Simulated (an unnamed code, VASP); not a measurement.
One calculation of HfAl3N, two programs

The input INCAR:

```
ALGO = Normal
EDIFF = 1E-7
EDIFFG = -0.04
ENCUT = 600
GGA = PE
IBRION = 2
ISIF = 3
ISMEAR = 0
LASPH = T
LCHARG = F
LREAL = F
LWAVE = F
NELM = 80
NSW = 90
PREC = Accurate
SIGMA = 0.1
```

File KPOINTS:

```
k-points
0
Gamma
  6 6 4
```

The input POSCAR:

```
HfAl3N
1.0
    4.5815595000      0.0000000000      0.0000000000
   -2.2907797500      3.9677469200      0.0000000000
    0.0000000000      0.0000000000      4.2013537200
Hf Al N
1 3 1
Direct
    0.0000000000      0.0000000000      0.5000000000
    0.5000000000      0.0000000000      0.0000000000
    0.0000000000      0.5000000000      0.0000000000
    0.5000000000      0.5000000000      0.0000000000
    0.0000000000      0.0000000000      0.0000000000
```

Input for the unnamed code:

```yaml
crystal:
  lattice:
    - [4.5815595, 0.0, 0.0]
    - [-2.29077975, 3.96774692, 0.0]
    - [0.0, 0.0, 4.20135372]
  atoms:
    - { symbol: Hf, position: [0.0, 0.0, 0.5] }
    - { symbol: Al, position: [0.5, 0.0, 0.0] }
    - { symbol: Al, position: [0.0, 0.5, 0.0] }
    - { symbol: Al, position: [0.5, 0.5, 0.0] }
    - { symbol: "N", position: [0.0, 0.0, 0.0] }
basis:
  ecutwfc: 420
kpoints:
  mp_grid: { grid: [6, 6, 4] }
hamiltonian:
  xc: pbe
scf:
  occupations: { method: gaussian, width: 0.1 }
  lower_state_search: "off"
output:
  forces: true
  stress: true
  eigenvalues: true
relax:
  adjacent_minimum: "off"
  f_tol: 0.04
  max_steps: 70
  cell: { stress_tol: 0.4 }
```

Alike in both runs: task relaxation of cell and atoms; functional PBE; k mesh 6 × 6 × 4; occupations gaussian, width 0.1 eV; no spin polarisation.

|  | VASP | unnamed code |
| --- | --- | --- |
| version | VASP 6.6.1 | unnamed code |
| potentials or method | VASP PAW PBE potentials, release 64 (Hf_pv, Al, N) | scalar-relativistic, plane waves, PAW |
| plane-wave cutoff (eV) | 600 | 420 |
| valence electrons in the cell | 24 | 40 |

The unnamed code gave:

* gap on the k mesh at the Fermi level, each at its own relaxed structure (eV): none
* relaxed volume (Å³/atom): 18.86
* relaxed length of the cell vector where the two differ most in proportion (Å): 4.155

Problem. Estimate VASP's values.

Solution. gap on the k mesh at the Fermi level, each at its own relaxed structure (eV): none; relaxed volume (Å³/atom): 18.82; relaxed length of the cell vector where the two differ most in proportion (Å): 4.146.

A gap of «none» marks a metal or a gap that the smearing closes. VASP's potentials hold 24 valence electrons a cell and the unnamed code's 40, so a difference there can come from the potentials and not from the codes.

The k mesh is coarse, so the values compare programs but aren't converged. Spin-orbit coupling is off throughout. Noted on VASP's run: the volume moved by over 15 %.

Run times:

|  | unnamed code | VASP |
| --- | --- | --- |
| wall time | 26 s | not given |
| run on | 1 thread | 1 core |
| processor | Intel Xeon at 2.7 GHz | AMD EPYC 7R32 (Zen 2) |
| launch command | `dft run input.yaml --threads 1 --pin off --max-ram 2560MiB --backend cpu --events-out ev --progress --plain --runs-dir out` | `mpirun -np 1 vasp_std > vasp.out` |

Each run was timed once on a host shared with other jobs, which can slow it. The unnamed code's time covers its whole relaxation, of 7 steps. The unnamed code was a development build.
